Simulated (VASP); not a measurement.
Wanted: the native input for a VASP 6.6.1 run.

* Task: single point
* Functional: PBE
* Potentials or basis: VASP PAW PBE potentials, release 64 (Nb_sv, N)
* Cutoff: 520 eV
* k mesh: 3 × 8 × 1
* Occupations: gaussian, width 0.1 eV
* Spin: no spin polarisation
* Dipole correction: yes
* Further INCAR settings: LREAL = Auto; ALGO = Normal; EDIFF = 1e-07; NBANDS = 216

The structure of NbN lies in POSCAR:

```
NbN
1.0
   13.2646291947      0.0000000000      0.0000000000
    0.0000000000      4.4215430649      0.0000000000
    0.0000000000      0.0000000000     18.6323145973
Nb N
21 21
Direct
    0.1666666667      0.0000000000      0.0805052959
    0.1666666667      0.5000000000      0.1939846718
    0.0015045589      0.0000000000      0.1933942665
    0.0000000000      0.5000000000      0.0805052959
    0.5000000000      0.0000000000      0.0805052959
    0.4974115241      0.5000000000      0.1985217447
    0.3318287745      0.0000000000      0.1933942665
    0.3333333333      0.5000000000      0.0805052959
    0.8333333333      0.0000000000      0.0805052959
    0.8359218092      0.5000000000      0.1985217447
    0.6666666667      0.0000000000      0.1991586162
    0.6666666667      0.5000000000      0.0805052959
    0.1666666667      0.0000000000      0.3190941800
   -0.0212079998      0.5000000000      0.3226934504
    0.5074307308      0.0000000000      0.3104251314
    0.3545413331      0.5000000000      0.3226934504
    0.8259026025      0.0000000000      0.3104251314
    0.6666666667      0.5000000000      0.3080188731
    0.1666666667      0.5000000000      0.4255369891
    0.0159686550      0.0000000000      0.4263074971
    0.3173646783      0.0000000000      0.4263074971
    0.0000000000      0.0000000000      0.0805052959
    0.0009495756      0.5000000000      0.1998525352
    0.1666666667      0.0000000000      0.1997047352
    0.1666666667      0.5000000000      0.0805052959
    0.3333333333      0.0000000000      0.0805052959
    0.3323837578      0.5000000000      0.1998525352
    0.4987845875      0.0000000000      0.1954182484
    0.5000000000      0.5000000000      0.0805052959
    0.6666666667      0.0000000000      0.0805052959
    0.6666666667      0.5000000000      0.1947881728
    0.8345487458      0.0000000000      0.1954182484
    0.8333333333      0.5000000000      0.0805052959
   -0.0013466012      0.0000000000      0.3162016866
    0.1666666667      0.5000000000      0.3166689538
    0.3346799346      0.0000000000      0.3162016866
    0.5098909984      0.5000000000      0.3248678029
    0.6666666667      0.0000000000      0.3271545396
    0.8234423349      0.5000000000      0.3248678029
    0.0051617435      0.5000000000      0.4373142579
    0.1666666667      0.0000000000      0.4482886201
    0.3281715898      0.5000000000      0.4373142579
```

The input as run:

INCAR

```
SYSTEM = NbN
ALGO     = Normal         ! electronic algorithm
DIPOL    = 0.5 0.5 0.232
EDIFF    = 1E-7           ! SCF threshold, eV
ENCUT    = 520            ! plane-wave cutoff, eV
GGA      = PE             ! functional
IDIPOL   = 3            
ISIF     = 2              ! what is computed and relaxed
ISMEAR   = 0              ! smearing method
LASPH    = .True.         ! aspherical terms in the spheres
LCHARG   = .True.         ! write CHGCAR
LDIPOL   = .True.       
LELF     = .True.         ! ELF
LREAL    = Auto         
LUSENCCL = .False.      
LVACPOTAV= .True.       
LVHAR    = .True.       
LWAVE    = .False.        ! write WAVECAR
NBANDS   = 216            ! bands
NELM     = 100            ! most SCF steps
PREC     = Accurate       ! precision mode
SIGMA    = 0.1            ! smearing width, eV
```

KPOINTS

```
k-points
0
Gamma
  3 8 1
  0 0 0
```

Potentials or basis: VASP PAW PBE potentials, release 64 (Nb_sv, N).

The run is started by

```console
$ cat potpaw_PBE.64/Nb_sv/POTCAR potpaw_PBE.64/N/POTCAR > POTCAR
$ mpirun -np 1 vasp_std > vasp.out
```

Results of the run:

```
Largest force          : 2.042 eV/Å
Band gap on the k mesh : zero (bands 189 and 190 overlap by 0.95 eV)
```

Wall time 9 min on 1 × NVIDIA H100 80GB with 1 thread of Intel(R) Xeon(R) Platinum 8481C CPU @ 2.70GHz (Sapphire Rapids), on a shared host, peak memory 2.6 GiB.
